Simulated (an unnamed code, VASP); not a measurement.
## AgBr: VASP beside the unnamed code

The input INCAR:

```
SYSTEM = AgBr
ALGO = Normal
EDIFF = 1E-8
ENCUT = 400
GGA = PS
GGA_COMPAT = .FALSE.
ISIF = 2
ISMEAR = -1
LASPH = .TRUE.
LCHARG = .FALSE.
LEFG = .TRUE.
LREAL = .FALSE.
LWAVE = .FALSE.
NBANDS = 16
NELM = 120
PREC = Accurate
SIGMA = 0.02
```

Contents of KPOINTS:

```
k-points
0
G
  7 7 7
  0 0 0
```

POSCAR

```
AgBr
1.0
    0.0000000000      2.9437710000      2.8860500000
    2.9437710000      0.0000000000      2.8860500000
    2.9437710000      2.9437710000      0.0000000000
Ag Br
1 1
Direct
    0.5000000000      0.5000000000      0.5000000000
    0.0000000000      0.0000000000      0.0000000000
```

Input for the unnamed code:

```yaml
crystal:
  lattice:
    - [0.0, 2.943771, 2.88605]
    - [2.943771, 0.0, 2.88605]
    - [2.943771, 2.943771, 0.0]
  atoms:
    - { symbol: Ag, position: [0.5, 0.5, 0.5] }
    - { symbol: Br, position: [0.0, 0.0, 0.0] }
kpoints:
  mp_grid: { grid: [7, 7, 7] }
scf:
  occupations: { method: fermi_dirac, width: 0.02 }
hamiltonian:
  xc: pbesol
  pseudopotentials: { kind: paw }
output:
  forces: true
  stress: true
  eigenvalues: true
  efg: { contact_densities: true }
  write_density: true
  write_potential: true
  elf: true
  volumetric_format: npy
```

Change from the starting cell: equal xx and yy strain of +2 %, PAW files.

Alike in both runs: task electric field gradients; functional PBEsol; k mesh 7 × 7 × 7; occupations fermi-dirac, width 0.02 eV; no spin polarisation.

|  | VASP | unnamed code |
| --- | --- | --- |
| version | VASP 6.6.1 | unnamed code |
| potentials or method | VASP PAW PBE potentials, release 64 (Ag, Br) | PAW with the unnamed code's default frozen-core files, scalar-relativistic |
| plane-wave cutoff (eV) | 400 | 420 |
| valence electrons in the cell | 18 | 26 |

|  | VASP | unnamed code | unnamed code less VASP |
| --- | --- | --- | --- |
| pressure (GPa) | -3.9 | -3.7 | +0.20 |
| traceless stress, the component that is largest in VASP (GPa) | 0.14 | 0.14 | +0.002 |
| size of Vzz on the site where it differs most (V/Å²) | 10.1 | 8.1 | -1.97 |

VASP's potentials were made for PBE, not for PBEsol. VASP's potentials hold 18 valence electrons a cell and the unnamed code's 26, so a difference there can come from the potentials and not from the codes.

How long it took:

|  | VASP | unnamed code |
| --- | --- | --- |
| wall time | not given | 3.3 s |
| run on | 1 core | 1 thread |
| processor | Intel Xeon 8259CL | Arm Neoverse V2 |
| launch command | `mpirun -np 1 vasp_std > vasp.out` | `dft run input.yaml --threads 1 --pin off --max-ram 3072MiB --backend cpu --events-out ev --progress --plain --runs-dir out` |

Each run was timed once on a shared host, so it is rough. A run may also have computed things that aren't shown. The unnamed code was a development build.
